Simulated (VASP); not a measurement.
# Al3H (Pm) in VASP: relaxation of cell and atoms with PBE

Aim: the relaxation of cell and atoms of Al3H with PBE.

Program: VASP 6.6.1. These are calculated values, not measurements. Logs are shortened: lines on timing, memory, paths and dates and some standing lists are left out, and cuts for length are marked.

### Step 1. The cell of the first run

Symmetry: Pm, No. 6, monoclinic system. Conventional cell: a = 4.763 Å, b = 5.468 Å, c = 4.819 Å, α = 90.00°, β = 97.67°, γ = 90.00°. Al (site symmetry m) has 1 H at 1.83 Å within 2.4 Å. Al (site symmetry m) has 1 H at 1.79 Å within 2.4 Å. Al (site symmetry m) has 1 H at 1.79 Å within 2.4 Å. Al (site symmetry m) has 1 H at 1.79 Å within 2.4 Å. Within 3.9 Å of Al (site symmetry 1) lie 10 Al at 2.70 to 2.82 Å and 7 H at 3.27 to 3.87 Å. H (site symmetry m) has 2 Al at 1.79 Å within 2.4 Å. Within 2.4 Å of H (site symmetry m) lie 2 Al at 1.79 to 1.83 Å.

### Step 2. Relaxation of cell and atoms, PBE

INCAR reads:

```
ALGO = Normal ; EDIFF = 1E-6
EDIFFG = -0.01 ; ENCUT = 600
GGA = PE ; IBRION = 2
ISIF = 3 ; ISMEAR = 0
LASPH = T ; LCHARG = F
LREAL = F ; LWAVE = F
NELM = 80 ; NSW = 100
PREC = Accurate ; SIGMA = 0.1
```

KPOINTS reads:

```
k-points
0
Gamma
  8 8 8
```

POSCAR reads:

```
Al3H
1.0
    4.7632030773      0.0000000000      0.0000000000
    0.0000000000      5.4676227013      0.0000000000
   -0.6431472070      0.0000000000      4.7759895020
Al H
6 2
Direct
    0.9835115756      0.0000000000      0.5835049657
    0.9831372465      0.5000000000      0.5739084707
    0.5893306610      0.0000000000      0.9946744146
    0.4600371070      0.5000000000      0.9856759334
    0.4723471699      0.7533071720      0.4791442612
    0.4723471699      0.2466928280      0.4791442612
    0.0817656425      0.5000000000      0.9456139852
    0.9576571492      0.0000000000      0.9581989983
```

Potentials or basis: VASP PAW PBE potentials, release 64 (Al, H).

The run is started by

```
cat potpaw_PBE.64/Al/POTCAR potpaw_PBE.64/H/POTCAR > POTCAR
mpirun -np 1 vasp_std > vasp.out
```

OUTCAR:

```text
EDIFF = 1E-6
   EDIFFG = -0.01
   ENCUT = 600
   GGA = PE
   IBRION = 2
   ISIF = 3
   ISMEAR = 0
   LASPH = T
   LREAL = F
   NELM = 80
   NSW = 100
   PREC = Accurate

 ion  position               nearest neighbor table
   1  0.984  0.000  0.584-   8 1.83   2 2.73   2 2.73   5 2.77   6 2.77   5 2.79   6 2.79   3 2.91
                             3 3.19   3 3.28
   2  0.983  0.500  0.574-   7 1.79   1 2.73   1 2.73   5 2.78   6 2.78   5 2.80   6 2.80   4 2.81

   3  0.589  0.000  0.995-   8 1.79   4 2.80   4 2.80   5 2.82   6 2.82   6 2.82   5 2.82   1 2.91
                             1 3.19   1 3.28
   4  0.460  0.500  0.986-   7 1.79   6 2.75   5 2.75   3 2.80   3 2.80   2 2.81   6 2.81   5 2.81

   5  0.472  0.753  0.479-   6 2.70   4 2.75   6 2.77   1 2.77   2 2.78   1 2.79   2 2.80   4 2.81
                             3 2.82   3 2.82
   6  0.472  0.247  0.479-   5 2.70   4 2.75   5 2.77   1 2.77   2 2.78   1 2.79   2 2.80   4 2.81
                             3 2.82   3 2.82
   7  0.082  0.500  0.946-   4 1.79   2 1.79
   8  0.958  0.000  0.958-   3 1.79   1 1.83

  LATTYP: Found a simple monoclinic cell.
 ALAT       =     4.7632030773
 B/A-ratio  =     1.1478878000
 C/A-ratio  =     1.0117349199
 COS(beta)  =    -0.1334579809

  Lattice vectors:

 A1 = (   4.7632030773,   0.0000000000,   0.0000000000)
 A2 = (   0.0000000000,   5.4676227013,   0.0000000000)
 A3 = (  -0.6431472070,   0.0000000000,   4.7759895020)

Analysis of symmetry for initial positions (statically):
=====================================================================
 Subroutine PRICEL returns:
 Original cell was already a primitive cell.

 Routine SETGRP: Setting up the symmetry group for a
 simple monoclinic supercell.

 Subroutine GETGRP returns: Found  2 space group operations
 (whereof  2 operations were pure point group operations)
 out of a pool of  4 trial point group operations.

The static configuration has the point symmetry C_1h.

Analysis of symmetry for dynamics (positions and initial velocities):
=====================================================================
 Subroutine PRICEL returns:
 Original cell was already a primitive cell.

 Routine SETGRP: Setting up the symmetry group for a
 simple monoclinic supercell.

 Subroutine GETGRP returns: Found  2 space group operations
 (whereof  2 operations were pure point group operations)
 out of a pool of  4 trial point group operations.

The dynamic configuration has the point symmetry C_1h.

 Subroutine INISYM returns: Found  2 space group operations
 (whereof  2 operations are pure point group operations),
 and found     1 'primitive' translations

----------------------------------------------------------------------------------------

                                     Primitive cell

  volume of cell :     124.3830

  direct lattice vectors                    reciprocal lattice vectors
     4.763203077  0.000000000  0.000000000     0.209942760  0.000000000  0.028271440
     0.000000000  5.467622701  0.000000000     0.000000000  0.182894844  0.000000000
    -0.643147207  0.000000000  4.775989502     0.000000000  0.000000000  0.209380695

  length of vectors
     4.763203077  5.467622701  4.819098884     0.211837760  0.182894844  0.209380695

  position of ions in fractional coordinates (direct lattice)
     0.983511576  0.000000000  0.583504966
     0.983137247  0.500000000  0.573908471
     0.589330661  0.000000000  0.994674415
     0.460037107  0.500000000  0.985675933
     0.472347170  0.753307172  0.479144261
     0.472347170  0.246692828  0.479144261
     0.081765643  0.500000000  0.945613985
     0.957657149  0.000000000  0.958198998

  ion indices of the primitive-cell ions
   primitive index   ion index
                 1           1
                 2           2
                 3           3
                 4           4
                 5           5
                 6           6
                 7           7
                 8           8

----------------------------------------------------------------------------------------

 KPOINTS: k-points

Automatic generation of k-mesh.
[... 47 lines left out ...]
 [... further k-points ...]
   k-points           NKPTS =    170   k-points in BZ     NKDIM =    170   number of bands    NBANDS=     15
   number of dos      NEDOS =    301   number of ions     NIONS =      8
   total plane-waves  NPLWV =  76800
   dimension x,y,z NGX =    40 NGY =   48 NGZ =   40
   dimension x,y,z NGXF=    80 NGYF=   96 NGZF=   80
   ions per type =               6   2
   NGX,Y,Z   is equivalent  to a cutoff of  13.96, 14.59, 13.80 a.u.
   NGXF,Y,Z  is equivalent  to a cutoff of  27.92, 29.19, 27.60 a.u.
 SYSTEM =  unknown system
   PREC   = accura    normal or accurate (medium, high low for compatibility)
   ISTART =      0    job   : 0-new  1-cont  2-samecut
   ICHARG =      2    charge: 1-file 2-atom 10-const
   ISPIN  =      1    spin polarized calculation?
   LNONCOLLINEAR =      F non collinear calculations
   LSORBIT =      F    spin-orbit coupling
   LASPH  =      T    aspherical Exc in radial PAW
   ENCUT  =  600.0 eV  44.10 Ry    6.64 a.u.   9.51 10.92  9.62*2*pi/ulx,y,z
   NELM   =     80;   NELMIN=  2; NELMDL= -5     # of ELM steps
   EDIFF  = 0.1E-05   stopping-criterion for ELM
   LREAL  =      F    real-space projection
   EDIFFG = -.1E-01   stopping-criterion for IOM
   NSW    =    100    number of steps for IOM
   IBRION =      2    ionic relax: 0-MD 1-quasi-New 2-CG
   NFREE  =      1    steps in history (QN), initial steepest desc. (CG)
   ISIF   =      3    stress and relaxation
   ISYM   =      2    0-nonsym 1-usesym 2-fastsym
   POTIM  = 0.5000    time-step for ionic-motion
   TEBEG  =    0.0;   TEEND  =   0.0 temperature during run
   PSTRESS=    0.0 pullay stress
   NELECT =      20.0000    total number of electrons
   NUPDOWN=      -1.0000    fix difference up-down
   EMIN   =  10.00;   EMAX   =-10.00  energy-range for DOS
   EFERMI =   0.00;   METHOD = LEGACY
   ISMEAR =     0;   SIGMA  =   0.10  broadening in eV -4-tet -1-fermi 0-gaus
   EFERMI_NEDOS =   21; number of points for ismear=-14 and -15
   IALGO  =     38    algorithm
   IMIX   =      4    mixing-type and parameters
     AMIX     =   0.40;   BMIX     =  1.00
     AMIX_MAG =   1.60;   BMIX_MAG =  1.00
  volume/ion in A,a.u.               =      15.55       104.92
  Fermi-wavevector in a.u.,A,eV,Ry     =   0.890221  1.682274 10.782527  0.792493
  Thomas-Fermi vector in A             =   2.011883
   LORBIT       =      0    0 simple, 1 ext, 2 COOP (PROOUT), +10 PAW based schemes
   GGA     = PE    functional components
   LHFCALC =     F    Hartree Fock is set to
   AEXX    =    0.0000 exact exchange contribution
   IVDW    =     0    specifies the selected vdW correction
   LEPSILON=     F    determine dielectric tensor
   LRPA    =     F    only Hartree local field effects (RPA)
 conjugate gradient relaxation of ions
 non-spin polarized calculation
 Gauss-broadening in eV      SIGMA  =   0.10
  energy-cutoff  :      600.00
  volume of cell :      124.38
 maximum number of plane-waves:      4188
 NGX is ok and might be reduce to    40

--------------------------------------- Ionic step        1  -------------------------------------------

 number of electron      20.0000001 magnetization

 Free energy of the ion-electron system (eV)
  ---------------------------------------------------
  ext. energy  EPLUGINS =         0.00000000
  ---------------------------------------------------
  free energy    TOTEN  =       -27.85718638 eV

  energy without entropy =      -27.84498170  energy(sigma->0) =      -27.85108404

------------------------ aborting loop because EDIFF is reached ----------------------------------------

  FORCE on cell =-STRESS in cart. coord.  units (eV):
  Direction    XX          YY          ZZ          XY          YZ          ZX
  --------------------------------------------------------------------------------------
  -------------------------------------------------------------------------------------
  Total       -1.0484525      1.0542417     -0.4197747      0.0000000      0.0000000      0.3626746
  in kB      -13.5051172     13.5796869     -5.4071178      0.0000000      0.0000000      4.6716118
  external PRESSURE =      -1.7775160 kB  Pullay stress =       0.0000000 kB
[... 107 lines left out ...]
  FREE ENERGIE OF THE ION-ELECTRON SYSTEM (eV)
  ---------------------------------------------------
  free  energy   TOTEN  =       -27.8880082421 eV

  energy  without entropy=      -27.8785994452  energy(sigma->0) =      -27.88330384

[... ionic steps 4 to 29 ...]

--------------------------------------- Ionic step       30  -------------------------------------------

 number of electron      20.0000000 magnetization

------------------------ aborting loop because EDIFF is reached ----------------------------------------
[... 79 lines left out ...]
--------------------------------------- Ionic step       32  -------------------------------------------

 number of electron      20.0000000 magnetization

 Free energy of the ion-electron system (eV)
  ---------------------------------------------------
  ext. energy  EPLUGINS =         0.00000000
  ---------------------------------------------------
  free energy    TOTEN  =       -27.93984018 eV

  energy without entropy =      -27.92852665  energy(sigma->0) =      -27.93418342

 E-fermi :   6.0295     XC(G=0):  -9.4249

 val. band max:        6.0293011982   @ k =  -0.2500   0.1250   0.2500
 cond. band min:       6.0360606551   @ k =   0.2500   0.1250   0.0000
 fundamental gap:      0.0067594568
 Fermi energy:         6.0295481599

 k-point     1 :       0.0000    0.0000    0.0000
  band No.  band energies     occupation
      1      -4.6421      2.00000
      2      -1.1521      2.00000
      3       0.5675      2.00000
      4       0.7716      2.00000
      5       1.8169      2.00000
      6       2.1820      2.00000
      7       2.8076      2.00000
      8       3.5816      2.00000
      9       5.5743      2.00000
     10       6.0975      0.33636
     11       6.2907      0.00022
     12       7.0699      0.00000
     13       7.1150      0.00000
     14       7.4912      0.00000
[... 401 lines left out ...]
      2      -2.7305      2.00000
      3      -0.8693      2.00000
      4      -0.8675      2.00000
      5       2.8145      2.00000
      6       2.8191      2.00000
      7       3.8596      2.00000
      8       3.8743      2.00000
      9       4.9560      2.00000
     10       4.9681      2.00000
     11       6.8099      0.00000
     12       6.8342      0.00000
     13       7.2855      0.00000
     14       7.2999      0.00000
     15       8.8981      0.00000

 [... further k-points ...]

------------------------ aborting loop because EDIFF is reached ----------------------------------------

  FORCE on cell =-STRESS in cart. coord.  units (eV):
  Direction    XX          YY          ZZ          XY          YZ          ZX
  --------------------------------------------------------------------------------------
  -------------------------------------------------------------------------------------
  Total        0.0029986      0.0045331     -0.0018310      0.0000000      0.0000000     -0.0010211
  in kB        0.0387362      0.0585589     -0.0236526      0.0000000      0.0000000     -0.0131903
  external PRESSURE =       0.0245475 kB  Pullay stress =       0.0000000 kB
[... 23 lines left out ...]
  FREE ENERGIE OF THE ION-ELECTRON SYSTEM (eV)
  ---------------------------------------------------
  free  energy   TOTEN  =       -27.9398401828 eV

  energy  without entropy=      -27.9285266528  energy(sigma->0) =      -27.93418342

 reached required accuracy - stopping structural energy minimisation
```

Run time: 1.9 h. Hardware: 1 thread of Intel Xeon 8259CL, shared host; peak memory 0.51 GiB.

What came out:

* Free energy: -27.9398 eV
* Relaxed volume: 15.50 Å³/atom
* Relaxed cell: a = 4.647 Å, b = 5.658 Å, c = 4.718 Å, α = 90.00°, β = 90.21°, γ = 90.00°
* Space group after relaxing (to 0.1 Å): Pma2 (No. 28)
* Energy gained by relaxing: 10.3 meV/atom
* Ionic steps: 32
* Pressure after relaxing: 0.0 GPa
* Largest force after relaxing: 0.010 eV/Å
* Band gap on the k mesh: zero (bands 10 and 11 overlap by 3.84 eV)

Forces on the atoms (eV/Å):
```
Al   0.003  0.000  0.006
Al   0.000  0.000  0.004
Al  -0.006  0.000 -0.003
Al  -0.004  0.000 -0.005
Al   0.002 -0.001 -0.003
Al   0.002  0.001 -0.003
H   -0.006  0.000  0.001
H    0.009  0.000  0.003
```

Step by step:
```tsv
step	energy change (eV)	largest force (eV/Å)	pressure (GPa)	volume (Å³)
1	0.0000	0.1014	-0.18	124.38
2	-0.0157	0.0896	-0.04	124.07
3	-0.0308	0.3716	0.54	123.07
4	-0.0329	0.2860	0.34	123.37
5	-0.0445	0.2347	0.04	123.71
6	-0.0515	0.1764	-0.39	124.21
7	-0.0585	0.1098	-0.12	123.48
8	-0.0603	0.0922	0.12	122.89
9	-0.0626	0.0786	0.05	123.04
10	-0.0651	0.0824	-0.13	123.43
11	-0.0667	0.0747	-0.07	123.39
12	-0.0701	0.0886	0.11	123.26
13	-0.0702	0.1593	0.47	122.97
14	-0.0713	0.1235	0.29	123.11
15	-0.0735	0.0864	0.06	123.57
16	-0.0745	0.0787	-0.28	124.27
17	-0.0767	0.0669	-0.21	124.20
18	-0.0784	0.0581	-0.08	124.06
19	-0.0785	0.0655	-0.05	124.03
20	-0.0796	0.0466	0.06	123.85
21	-0.0802	0.0448	0.18	123.65
22	-0.0808	0.0365	-0.05	124.06
23	-0.0808	0.0385	-0.08	124.12
24	-0.0812	0.0296	-0.04	124.04
25	-0.0813	0.0306	0.02	123.94
26	-0.0817	0.0177	0.02	123.94
27	-0.0820	0.0233	0.04	123.95
28	-0.0823	0.0232	-0.03	124.07
29	-0.0824	0.0251	-0.09	124.18
30	-0.0826	0.0171	0.00	124.02
31	-0.0826	0.0159	0.03	123.97
32	-0.0827	0.0098	0.00	124.03
```

Final structure:
```
CELL_PARAMETERS angstrom
4.63721 0.00000 0.30100
0.00000 5.65755 0.00000
-0.32265 0.00000 4.70649
ATOMIC_POSITIONS crystal
Al 0.99854 0.00000 0.57587
Al 0.99764 0.50000 0.58375
Al 0.55334 0.00000 0.98514
Al 0.45185 0.50000 0.98503
Al 0.49764 0.75006 0.47811
Al 0.49764 0.24994 0.47811
H 0.06677 0.50000 0.96014
H 0.93673 0.00000 0.95371
```
